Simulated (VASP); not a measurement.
# Ti (I4/mmm) in VASP: notebook, part 2 of 2

VASP 6.6.1. The steps go on from the part before.

## Step 4: Single point, LDA (17.93 Å³/atom)

This run uses another cell than the first one, of 17.93 Å³/atom.

INCAR

```
SYSTEM = Ti
ALGO = Fast
EDIFF = 1E-6
ENCUT = 520
GGA = CA
ISIF = 2
ISMEAR = 0
LASPH = .True.
LCHARG = .True.
LELF = .True.
LREAL = .False.
LVHAR = .True.
LWAVE = .False.
NBANDS = 12
NELM = 100
PREC = Accurate
SIGMA = 0.15
```

KPOINTS

```
k-points
0
Gamma
  22 22 22
  0 0 0
```

POSCAR

```
Ti
1.0
    0.0000000000      2.3028088006      1.6909525023
    2.3028088006      0.0000000000      1.6909525023
    2.3028088006      2.3028088006      0.0000000000
Ti
1
Direct
    0.0000000000      0.0000000000      0.0000000000
```

Potentials or basis: VASP PAW LDA potentials, release 64 (Ti_sv).

On the command line:

```console
> cat potpaw_LDA.64/Ti_sv/POTCAR > POTCAR
> mpirun -np 1 vasp_std > vasp.out
```

OUTCAR:

```text
SYSTEM = Ti
   EDIFF = 1E-6
   ENCUT = 520
   GGA = CA
   ISIF = 2
   ISMEAR = 0
   LASPH = .True.
   LREAL = .False.
   NELM = 100
   PREC = Accurate

 ion  position               nearest neighbor table
   1  0.000  0.000  0.000-

  LATTYP: Found a body centered tetragonal cell.
 ALAT       =     3.2566634374
 C/A-ratio  =     1.0384570189

  Lattice vectors:

 A1 = (   0.0000000000,  -2.3028088006,  -1.6909525023)
 A2 = (   0.0000000000,   2.3028088006,  -1.6909525023)
 A3 = (   2.3028088006,   0.0000000000,   1.6909525023)

Analysis of symmetry for initial positions (statically):
=====================================================================
 Subroutine PRICEL returns:
 Original cell was already a primitive cell.

 Routine SETGRP: Setting up the symmetry group for a
 body centered tetragonal supercell.

 Subroutine GETGRP returns: Found 16 space group operations
 (whereof 16 operations were pure point group operations)
 out of a pool of 16 trial point group operations.

The static configuration has the point symmetry D_4h.

Analysis of symmetry for dynamics (positions and initial velocities):
=====================================================================
 Subroutine PRICEL returns:
 Original cell was already a primitive cell.

 Routine SETGRP: Setting up the symmetry group for a
 body centered tetragonal supercell.

 Subroutine GETGRP returns: Found 16 space group operations
 (whereof 16 operations were pure point group operations)
 out of a pool of 16 trial point group operations.

The dynamic configuration has the point symmetry D_4h.

 Subroutine INISYM returns: Found 16 space group operations
 (whereof 16 operations are pure point group operations),
 and found     1 'primitive' translations

----------------------------------------------------------------------------------------

                                     Primitive cell

  volume of cell :      17.9340

  direct lattice vectors                    reciprocal lattice vectors
     0.000000000  2.302808801  1.690952502    -0.217126146  0.217126146  0.295691333
     2.302808801  0.000000000  1.690952502     0.217126146 -0.217126146  0.295691333
     2.302808801  2.302808801  0.000000000     0.217126146  0.217126146 -0.295691333

  length of vectors
     2.856964952  2.856964952  3.256663437     0.426287334  0.426287334  0.426287334

  position of ions in fractional coordinates (direct lattice)
     0.000000000  0.000000000  0.000000000

  ion indices of the primitive-cell ions
   primitive index   ion index
                 1           1

----------------------------------------------------------------------------------------

 KPOINTS: k-points

Automatic generation of k-mesh.
 Grid dimensions read from file:
 generate k-points for:   22   22   22

 Generating k-lattice:

  Cartesian coordinates                     Fractional coordinates (reciprocal lattice)
    -0.009869370  0.009869370  0.013440515     0.045454545  0.000000000  0.000000000
     0.009869370 -0.009869370  0.013440515     0.000000000  0.045454545  0.000000000
     0.009869370  0.009869370 -0.013440515     0.000000000  0.000000000  0.045454545

  Length of vectors
     0.019376697  0.019376697  0.019376697

  Shift w.r.t. Gamma in fractional coordinates (k-lattice)
     0.000000000  0.000000000  0.000000000

 Subroutine IBZKPT returns following result:
 ===========================================

 Found    834 irreducible k-points:

 Following reciprocal coordinates:
            Coordinates               Weight
  0.000000  0.000000  0.000000      1.000000
  0.045455 -0.000000  0.000000      8.000000
  0.090909 -0.000000  0.000000      8.000000
  0.136364 -0.000000  0.000000      8.000000
  0.181818  0.000000  0.000000      8.000000
  0.227273 -0.000000  0.000000      8.000000
[... 16 lines left out ...]
  0.500000  0.045455  0.000000      8.000000
 -0.454545  0.045455  0.000000      8.000000
 [... further k-points ...]
   k-points           NKPTS =    834   k-points in BZ     NKDIM =    834   number of bands    NBANDS=     12
   number of dos      NEDOS =    301   number of ions     NIONS =      1
   total plane-waves  NPLWV =  13824
   dimension x,y,z NGX =    24 NGY =   24 NGZ =   24
   dimension x,y,z NGXF=    48 NGYF=   48 NGZF=   48
   ions per type =               1
   NGX,Y,Z   is equivalent  to a cutoff of  13.97, 13.97, 12.25 a.u.
   NGXF,Y,Z  is equivalent  to a cutoff of  27.93, 27.93, 24.50 a.u.
 SYSTEM =  Ti
   PREC   = accura    normal or accurate (medium, high low for compatibility)
   ISTART =      0    job   : 0-new  1-cont  2-samecut
   ICHARG =      2    charge: 1-file 2-atom 10-const
   ISPIN  =      1    spin polarized calculation?
   LNONCOLLINEAR =      F non collinear calculations
   LSORBIT =      F    spin-orbit coupling
   LASPH  =      T    aspherical Exc in radial PAW
   ENCUT  =  520.0 eV  38.22 Ry    6.18 a.u.   5.31  5.31  6.06*2*pi/ulx,y,z
   NELM   =    100;   NELMIN=  2; NELMDL= -5     # of ELM steps
   EDIFF  = 0.1E-05   stopping-criterion for ELM
   LREAL  =      F    real-space projection
   EDIFFG = 0.1E-04   stopping-criterion for IOM
   NSW    =      0    number of steps for IOM
   IBRION =     -1    ionic relax: 0-MD 1-quasi-New 2-CG
   NFREE  =      0    steps in history (QN), initial steepest desc. (CG)
   ISIF   =      2    stress and relaxation
   ISYM   =      2    0-nonsym 1-usesym 2-fastsym
   POTIM  = 0.5000    time-step for ionic-motion
   TEBEG  =    0.0;   TEEND  =   0.0 temperature during run
   PSTRESS=    0.0 pullay stress
   NELECT =      12.0000    total number of electrons
   NUPDOWN=      -1.0000    fix difference up-down
   EMIN   =  10.00;   EMAX   =-10.00  energy-range for DOS
   EFERMI =   0.00;   METHOD = LEGACY
   ISMEAR =     0;   SIGMA  =   0.15  broadening in eV -4-tet -1-fermi 0-gaus
   EFERMI_NEDOS =   21; number of points for ismear=-14 and -15
   IALGO  =     68    algorithm
   IMIX   =      4    mixing-type and parameters
     AMIX     =   0.40;   BMIX     =  1.00
     AMIX_MAG =   1.60;   BMIX_MAG =  1.00
  volume/ion in A,a.u.               =      17.93       121.02
  Fermi-wavevector in a.u.,A,eV,Ry     =   1.431890  2.705879 27.896130  2.050308
  Thomas-Fermi vector in A             =   2.551577
   LORBIT       =      0    0 simple, 1 ext, 2 COOP (PROOUT), +10 PAW based schemes
   GGA     = CA    functional components
   LHFCALC =     F    Hartree Fock is set to
   AEXX    =    0.0000 exact exchange contribution
   IVDW    =     0    specifies the selected vdW correction
   LEPSILON=     F    determine dielectric tensor
   LRPA    =     F    only Hartree local field effects (RPA)
 non-spin polarized calculation
 RMM-DIIS sequential band-by-band and
 Gauss-broadening in eV      SIGMA  =   0.15
  energy-cutoff  :      520.00
  volume of cell :       17.93
 maximum number of plane-waves:       496
 NGX is ok and might be reduce to    24

 number of electron      12.0000002 magnetization

 Free energy of the ion-electron system (eV)
  ---------------------------------------------------
  ext. energy  EPLUGINS =         0.00000000
  ---------------------------------------------------
  free energy    TOTEN  =        -8.38894278 eV

  energy without entropy =       -8.36149712  energy(sigma->0) =       -8.37521995

 E-fermi :   7.5201     XC(G=0): -11.6285

 val. band max:        7.5192961140   @ k =  -0.2273   0.4091   0.3636
 cond. band min:       7.5208201842   @ k =   0.3636   0.0455   0.1364
 fundamental gap:      0.0015240702
 Fermi energy:         7.5200992201

 k-point     1 :       0.0000    0.0000    0.0000
  band No.  band energies     occupation
      1     -48.3780      2.00000
      2     -24.6415      2.00000
      3     -24.6415      2.00000
      4     -24.6388      2.00000
      5       1.7144      2.00000
      6       8.3599      0.00000
      7       8.3599      0.00000
      8       8.6063      0.00000
      9       9.9876      0.00000
     10      10.2728      0.00000
     11      24.3753      0.00000
     12      25.0093      0.00000
[... 331 lines left out ...]
 k-point    24 :      -0.4545    0.0455    0.0000
  band No.  band energies     occupation
      1     -48.2577      2.00000
      2     -25.2538      2.00000
      3     -24.8337      2.00000
      4     -24.6496      2.00000
      5       5.1697      2.00000
      6       7.2980      1.96371
      7       8.2989      0.00000
      8       9.9185      0.00000
      9      10.6323      0.00000
     10      11.4862      0.00000
     11      16.0952      0.00000
     12      21.0913      0.00000

 [... further k-points ...]

------------------------ aborting loop because EDIFF is reached ----------------------------------------

  FORCE on cell =-STRESS in cart. coord.  units (eV):
  Direction    XX          YY          ZZ          XY          YZ          ZX
  --------------------------------------------------------------------------------------
  -------------------------------------------------------------------------------------
  Total       -1.4771453     -1.4771453     -1.3988404      0.0000000      0.0000000      0.0000000
  in kB     -131.9643497   -131.9643497   -124.9687920      0.0000000      0.0000000      0.0000000
  external PRESSURE =    -129.6324971 kB  Pullay stress =       0.0000000 kB

 VOLUME and BASIS-vectors are now :
 -----------------------------------------------------------------------------
  energy-cutoff  :      520.00
  volume of cell :       17.93
      direct lattice vectors                 reciprocal lattice vectors
     0.000000000  2.302808801  1.690952502    -0.217126146  0.217126146  0.295691333
     2.302808801  0.000000000  1.690952502     0.217126146 -0.217126146  0.295691333
     2.302808801  2.302808801  0.000000000     0.217126146  0.217126146 -0.295691333

 POSITION                                       TOTAL-FORCE (eV/Angst)
 -----------------------------------------------------------------------------------
      0.00000      0.00000      0.00000         0.000000      0.000000      0.000000
 -----------------------------------------------------------------------------------
    total drift:                               -0.000000     -0.000000      0.000000

  FREE ENERGIE OF THE ION-ELECTRON SYSTEM (eV)
  ---------------------------------------------------
  free  energy   TOTEN  =        -8.3889427808 eV

  energy  without entropy=       -8.3614971235  energy(sigma->0) =       -8.37521995
```

Wall time 2 min (1 thread of Intel Xeon Platinum 8559C (Emerald Rapids), shared host); peak memory 0.27 GiB.

What came out:

| Quantity | Value |
| --- | --- |
| Free energy | -8.3889 eV |
| Pressure | -13.0 GPa |
| Band gap on the k mesh | zero (bands 6 and 7 overlap by 1.56 eV) |

Stress tensor (GPa, compression positive):
```
-13.20   0.00   0.00
  0.00 -13.20   0.00
  0.00   0.00 -12.50
```

Caveat: the cell stands under tension.

## Step 5: The runs side by side

| cell | further INCAR settings | gap on the mesh (eV) | pressure (GPa) |
| --- | --- | --- | --- |
| a = 2.823, b = 2.823, c = 3.217 Å, angles 55.3, 55.3, 69.5°, 1 atom | ALGO = Fast; EDIFF = 1e-07; NBANDS = 12 | none | -9.0 |
| a = 2.823, b = 2.823, c = 3.301 Å, angles 54.2, 54.2, 71.6°, 1 atom | ALGO = Fast; EDIFF = 1e-06; NBANDS = 12 | none | -9.0 |
| a = 2.857, b = 2.857, c = 3.257 Å, angles 55.3, 55.3, 69.5°, 1 atom | ALGO = Fast; EDIFF = 1e-06; NBANDS = 12 | none | -13.0 |

Alike in all rows: task single point; level LDA; potentials or basis VASP PAW LDA potentials, release 64 (Ti_sv); no spin polarisation; k mesh 22 × 22 × 22; cutoff (eV) 520; smearing gaussian 0.15 eV.

Caveats: the cell stands under tension.

Total energies depend on the potentials used, so only differences within one code and one set of settings carry meaning.
